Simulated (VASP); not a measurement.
A run of VASP 6.6.1:

File INCAR:

```
ALGO     = Normal         # electronic algorithm
EDIFF    = 1E-6           # SCF threshold, eV
ENCUT    = 400            # plane-wave cutoff, eV
GGA      = PS             # functional
GGA_COMPAT= False        
ISIF     = 2              # what is computed and relaxed
ISMEAR   = -1             # smearing method
LASPH    = True           # aspherical terms in the spheres
LCHARG   = False          # write CHGCAR
LREAL    = False          # projectors in reciprocal space
LWAVE    = False          # write WAVECAR
NBANDS   = 36             # bands
NELM     = 120            # most SCF steps
PREC     = Accurate       # precision mode
SIGMA    = 0.1            # smearing width, eV
```

Contents of KPOINTS:

```
k-points
0
Gamma
  2 2 1
```

The input POSCAR:

```
HgTe
1.0
    4.7146810000      0.0000000000      0.0000000000
   -2.3573400000      4.0830340000      0.0000000000
    0.0000000000      0.0000000000     10.5558260000
Hg Te
3 3
Direct
    0.3218747179      0.3144945646      0.0050278396
    0.0023716553      0.6868201440      0.6624466906
    0.6870134363     -0.0024912847      0.3325929207
    0.5052257780      0.4859648487      0.4923083234
   -0.0281162064      0.4862883826      0.1615391349
    0.4958102416      0.0116097490      0.8498646150
```

Potentials or basis: VASP PAW PBE potentials, release 64 (Hg, Te).

Launch:

```sh
$ cat potpaw_PBE.64/Hg/POTCAR potpaw_PBE.64/Te/POTCAR > POTCAR
$ mpirun -np 1 vasp_std > vasp.out
```

Hardware: 1 thread of Intel Xeon 6975P-C, with other jobs on the host.

Question: Estimate the wall time of this run.

Answer: Run time: 26 s on 1 thread of Intel Xeon 6975P-C (shared host), peak memory 0.24 GiB. Counts: scf iterations 13, k points 4.
